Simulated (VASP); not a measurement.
# K (P6_3/mmc) in VASP: a series of runs, part 2 of 2

VASP 6.6.1. Earlier steps stand in the parts before.

## (3) Single point, PBEsol (strain +0.0100 x Voigt [1, 1, 0, 0, 0, 0])

INCAR reads:

```
SYSTEM = K
PREC = Accurate
ENCUT = 520
EDIFF = 1E-6
ISMEAR = 0
SIGMA = 0.15
LREAL = .FALSE.
LASPH = .TRUE.
NELM = 60
ALGO = Fast
ISIF = 2
LWAVE = .FALSE.
LCHARG = .FALSE.
GGA = PS
NBANDS = 16
```

KPOINTS reads:

```
regular mesh
0
G
  12 12 6
  0 0 0
```

POSCAR reads:

```
K
1.0
    4.8100199806      0.0000000000      0.0000000000
   -2.4050099903      4.1655994959      0.0000000000
    0.0000000000      0.0000000000      7.8299713200
K
2
Direct
    0.3333333333      0.6666666667      0.2500000000
    0.6666666667      0.3333333333      0.7500000000
```

Potentials or basis: VASP PAW PBE potentials, release 64 (K_sv).

Launch:

```sh
cat potpaw_PBE.64/K_sv/POTCAR > POTCAR
mpirun -np 1 vasp_std > vasp.out
```

OUTCAR:

```text
SYSTEM = K
   PREC = Accurate
   ENCUT = 520
   EDIFF = 1E-6
   ISMEAR = 0
   LREAL = .FALSE.
   LASPH = .TRUE.
   NELM = 60
   ISIF = 2
   GGA = PS

 ion  position               nearest neighbor table
   1  0.333  0.667  0.250-
   2  0.667  0.333  0.750-

  LATTYP: Found a hexagonal cell.
 ALAT       =     4.8100199806
 C/A-ratio  =     1.6278459033

  Lattice vectors:

 A1 = (   4.8100199806,   0.0000000000,   0.0000000000)
[... 194 lines left out ...]
      5     -15.8532      2.00000
      6     -15.8455      2.00000
[... 433 lines left out ...]
      3     -15.8882      2.00000
      4     -15.8787      2.00000
      5     -15.8748      2.00000
      6     -15.8616      2.00000
[... 8 lines left out ...]
     15       3.8121      0.00000
     16       4.1263      0.00000

 [... further k-points ...]
[... 5 lines left out ...]
  --------------------------------------------------------------------------------------
  -------------------------------------------------------------------------------------
  Total       -0.3059136     -0.3059136     -0.2931002      0.0000000      0.0000000      0.0000000
  in kB       -3.1240986     -3.1240986     -2.9932438      0.0000000      0.0000000      0.0000000
  external PRESSURE =      -3.0804803 kB  Pullay stress =       0.0000000 kB

 VOLUME and BASIS-vectors are now :
 -----------------------------------------------------------------------------
  energy-cutoff  :      520.00
  volume of cell :      156.89
      direct lattice vectors                 reciprocal lattice vectors
     4.810019981  0.000000000  0.000000000     0.207899344  0.120030742  0.000000000
    -2.405009990  4.165599496  0.000000000     0.000000000  0.240061485  0.000000000
     0.000000000  0.000000000  7.829971320     0.000000000  0.000000000  0.127714389

 POSITION                                       TOTAL-FORCE (eV/Angst)
 -----------------------------------------------------------------------------------
     -0.00000      2.77707      1.95749        -0.000000      0.000000      0.000000
      2.40501      1.38853      5.87248         0.000000     -0.000000     -0.000000
 -----------------------------------------------------------------------------------
    total drift:                               -0.000000      0.000000     -0.000000

  FREE ENERGIE OF THE ION-ELECTRON SYSTEM (eV)
  ---------------------------------------------------
  free  energy   TOTEN  =        -2.2625285142 eV

  energy  without entropy=       -2.2453607540  energy(sigma->0) =       -2.25394463
```

OSZICAR:

```text
N       E                     dE             d eps       ncg     rms          rms(c)
DAV:   1     0.113799782553E+03    0.11380E+03   -0.75072E+03  2432   0.881E+02
DAV:   2     0.640370891689E+01   -0.10740E+03   -0.10495E+03  2912   0.259E+02
DAV:   3    -0.188846667640E+01   -0.82922E+01   -0.82427E+01  4552   0.521E+01
DAV:   4    -0.225847151823E+01   -0.37000E+00   -0.36983E+00  3520   0.854E+00
DAV:   5    -0.226568478202E+01   -0.72133E-02   -0.72117E-02  3992   0.929E-01    0.249E+00
RMM:   6    -0.226295743329E+01    0.27273E-02   -0.48019E-03  3163   0.449E-01    0.163E+00
RMM:   7    -0.226235507086E+01    0.60236E-03   -0.11782E-02  3453   0.605E-01    0.130E-01
RMM:   8    -0.226245822707E+01   -0.10316E-03   -0.19372E-03  3704   0.328E-01    0.447E-02
RMM:   9    -0.226251035845E+01   -0.52131E-04   -0.23129E-04  3819   0.840E-02    0.258E-02
RMM:  10    -0.226252527282E+01   -0.14914E-04   -0.59931E-05  4033   0.381E-02    0.466E-03
RMM:  11    -0.226252758543E+01   -0.23126E-05   -0.22060E-05  3947   0.183E-02    0.339E-03
RMM:  12    -0.226252851421E+01   -0.92878E-06   -0.70959E-06  3257   0.102E-02
   1 F= -.22625285E+01 E0= -.22539446E+01  d E =-.171678E-01
```

stdout:

```text
POSCAR found type information on POSCAR K
 POSCAR found :  1 types and       2 ions
 scaLAPACK will be used
 -----------------------------------------------------------------------------
|                                                                             |
|                                                                             |
|     You enforced a specific xc type in the INCAR file but a different       |
|     I HOPE YOU KNOW WHAT YOU ARE DOING!                                     |
|                                                                             |
 -----------------------------------------------------------------------------

 LDA part: xc-table for (Slater+PW92), standard interpolation
 POSCAR, INCAR and KPOINTS ok, starting setup
 FFT: planning ... GRIDC
 FFT: planning ... GRID_SOFT
 FFT: planning ... GRID
 WAVECAR not read
 entering main loop
WARNING in EDDRMM: call to ZHEGV failed, returncode =   6  3      9
WARNING in EDDRMM: call to ZHEGV failed, returncode =   8  4     15
WARNING in EDDRMM: call to ZHEGV failed, returncode =   8  4     13
```

Wall time 4.1 min (1 thread of AMD EPYC 7R43 (Zen 3), shared host); peak memory 0.31 GiB.

What came out:

| Quantity | Value |
| --- | --- |
| Free energy | -2.2625 eV |
| Pressure | -0.3 GPa |
| Band gap on the k mesh | zero (bands 9 and 10 overlap by 2.58 eV) |

Caveat: the cell differs from its parent crystal (strain +0.0100 x Voigt [1, 1, 0, 0, 0, 0]); the PAW data sets were made with another functional, which shifts forces and pressure a little.

## (4) Single point, PBEsol (strain +0.0150 x Voigt [1, 1, 0, 0, 0, 0])

INCAR reads:

```
  ALGO = Fast
  EDIFF = 1E-7
  ENCUT = 520
  GGA = PS
  ISIF = 2
  ISMEAR = 0
  LASPH = True
  LCHARG = False
  LREAL = False
  LWAVE = False
  NBANDS = 16
  NELM = 100
  PREC = Accurate
  SIGMA = 0.15
```

KPOINTS reads:

```
k-points
0
Gamma
  12 12 6
```

POSCAR reads:

```
K
1.0
    4.8338319607      0.0000000000      0.0000000000
   -2.4169159803      4.1862212756      0.0000000000
    0.0000000000      0.0000000000      7.8299713200
K
2
Direct
    0.3333333333      0.6666666667      0.2500000000
    0.6666666667      0.3333333333      0.7500000000
```

Launch:

```sh
cat potpaw_PBE.64/K_sv/POTCAR > POTCAR
mpirun -np 1 vasp_std > vasp.out
```

It took 4.1 min on 1 thread of AMD EPYC 7R43 (Zen 3), shared host; peak memory 0.31 GiB.

Results (log left out):

```
Free energy            : -2.2595 eV
Pressure               : -0.3 GPa
Band gap on the k mesh : zero (bands 9 and 10 overlap by 2.56 eV)
```

Levels at points of the mesh, in eV from the Fermi level:
```
           k point  band 7  band 8  band 9  band 10  band 11  band 12
(0.00, 0.00, 0.00)  -15.55  -15.55   -2.05     0.35     0.55     4.00
(0.50, 0.00, 0.00)  -15.56  -15.55    0.11     0.24     1.67     1.97
(0.00, 0.00, 0.50)  -15.55  -15.55   -1.37    -1.37     2.73     2.73
(0.50, 0.00, 0.50)  -15.56  -15.56    0.62     0.62     0.82     0.82
```

Caveat: the cell differs from its parent crystal (strain +0.0150 x Voigt [1, 1, 0, 0, 0, 0]); the PAW data sets were made with another functional, which shifts forces and pressure a little.

## (5) Summary

```tsv
cell	further INCAR settings	gap on the mesh (eV)	pressure (GPa)
a = 4.786, b = 4.786, c = 7.830 Å, angles 90.0, 90.0, 120.0°, 2 atoms	ALGO = Fast; EDIFF = 1e-06; NBANDS = 16	none	-0.3
a = 4.810, b = 4.810, c = 7.830 Å, angles 90.0, 90.0, 120.0°, 2 atoms	ALGO = Fast; EDIFF = 1e-06; NBANDS = 16	none	-0.3
a = 4.834, b = 4.834, c = 7.830 Å, angles 90.0, 90.0, 120.0°, 2 atoms	ALGO = Fast; EDIFF = 1e-07; NBANDS = 16	none	-0.3
```

Alike in all rows: task single point; level PBEsol; potentials or basis VASP PAW PBE potentials, release 64 (K_sv); no spin polarisation; k mesh 12 × 12 × 6; cutoff (eV) 520; smearing gaussian 0.15 eV.

Caveats: the PAW data sets were made with another functional, which shifts forces and pressure a little.

Absolute energies hang on the potentials; compare differences alone.
